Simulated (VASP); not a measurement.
Set up this calculation in VASP 6.6.1, as the native input.

```
Task                   : single point
Functional             : PBEsol
Potentials or basis    : VASP PAW PBE potentials, release 64 (Mn_pv, Cu, Sn_d, Se, S)
Cutoff                 : 600 eV
k mesh                 : 4 × 4 × 4
Occupations            : gaussian, width 0.1 eV
Spin                   : no spin polarisation
Dipole correction      : no
Further INCAR settings : ALGO = Normal; EDIFF = 1e-06; NBANDS = 46
```

The structure of MnCu2SnSe2S2 lies in POSCAR:

```
MnCu2SnSe2S2
1.0
    5.6357899252      0.0000000000      0.0000000000
    0.0000000000      5.6401995255      0.0354264862
   -2.8178949626     -2.7852435868      5.0897005277
Mn Cu Sn Se S
1 2 1 2 2
Direct
    0.0184429592      0.0000000000      0.0000000000
    0.2435094475      0.7733261077      0.4998819086
    0.7436275389      0.2266738923      0.5001180914
    0.4856866001      0.5000000000      0.0000000000
    0.9268328329      0.3473460737      0.2729876854
    0.6538451475      0.6526539263      0.7270123146
    0.3480752139      0.9208883339      0.2680949540
    0.0799802599      0.0791116661      0.7319050460
```

The input as run:

INCAR

```
SYSTEM = MnCu2SnSe2S2
  ALGO = Normal
  EDIFF = 1E-6
  ENCUT = 600
  GGA = PS
  GGA_COMPAT = .False.
  ISIF = 2
  ISMEAR = 0
  LASPH = .True.
  LCHARG = .True.
  LELF = .True.
  LREAL = .False.
  LVHAR = .True.
  LWAVE = .False.
  NBANDS = 46
  NELM = 120
  PREC = Accurate
  SIGMA = 0.1
```

KPOINTS

```
k-points
0
Gamma
  4 4 4
  0 0 0
```

Potentials or basis: VASP PAW PBE potentials, release 64 (Mn_pv, Cu, Sn_d, Se, S).

The run is started by

```bash
$ cat potpaw_PBE.64/Mn_pv/POTCAR potpaw_PBE.64/Cu/POTCAR potpaw_PBE.64/Sn_d/POTCAR potpaw_PBE.64/Se/POTCAR potpaw_PBE.64/S/POTCAR > POTCAR
$ mpirun -np 1 vasp_std > vasp.out
```

Results of the run:

```yaml
Pressure: 0.3 GPa
Largest_force: 0.030 eV/Å
Band_gap_on_the_k_mesh: zero (an odd number of electrons rules out a gap without spin polarisation)
```

Caveat: the PAW data sets were made with another functional, which shifts forces and pressure a little; spin-orbit coupling is left out, which moves the levels of the heavy elements; an odd number of electrons without spin polarisation forces a metal; a magnetic or distorted state may lie lower; the run has no spin polarisation; semilocal functionals often make such compounds metallic where correlation or magnetic order opens a gap, which also shifts bond lengths.

Wall time 3.3 min on 1 thread of Intel(R) Xeon(R) Processor (Emerald Rapids), on a shared host, peak memory 0.51 GiB.
